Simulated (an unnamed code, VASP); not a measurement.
## MgSe: VASP beside the unnamed code

```xyz
2
Lattice="0.0000 2.9763 2.9763 2.9763 0.0000 2.9763 2.9763 2.9763 0.0000" Properties=species:S:1:pos:R:3 pbc="T T T"
Mg    0.0000    0.0000    0.0000
Se    4.4645    4.4645    4.4645
```

Alike in both runs: task single point; functional r2SCAN; k mesh 6 × 6 × 6; occupations gaussian, width 0.1 eV; no spin polarisation.

|  | VASP | unnamed code |
| --- | --- | --- |
| version | VASP 6.6.1 | unnamed code |
| potentials or method | VASP PAW PBE potentials, release 64 (Mg, Se), cutoff 660 eV | scalar-relativistic, plane waves, PAW |
| valence electrons in the cell | 8 | 26 |

VASP gave:

| Property | Result |
| --- | --- |
| gap on the k mesh at the Fermi level (eV) | 3.30 |
| least direct gap on the mesh (eV) | 3.30 |
| pressure (GPa) | -0.3 |

Q: What did the unnamed code give for the same quantities?

A: gap on the k mesh at the Fermi level (eV): 3.32; least direct gap on the mesh (eV): 3.32; pressure (GPa): -0.1.

VASP's potentials were made for PBE, not for r2SCAN. With one functional, cell and mesh, what is left measures potentials, basis and numerics. VASP's potentials hold 8 valence electrons a cell and the unnamed code's 26, so a difference there can come from the potentials and not from the codes.

Time and hardware:

- unnamed code: 1.6 s of wall time on 1 thread of an AMD EPYC 9R45 (Zen 5), started by `dft run input.yaml --threads 1 --pin off --max-ram 2560MiB --backend cpu --events-out ev --progress --plain --runs-dir out`.

Each time is that of a single run on a host shared with other jobs, which can slow it. A time includes anything else that the run computed. The unnamed code was a development build.
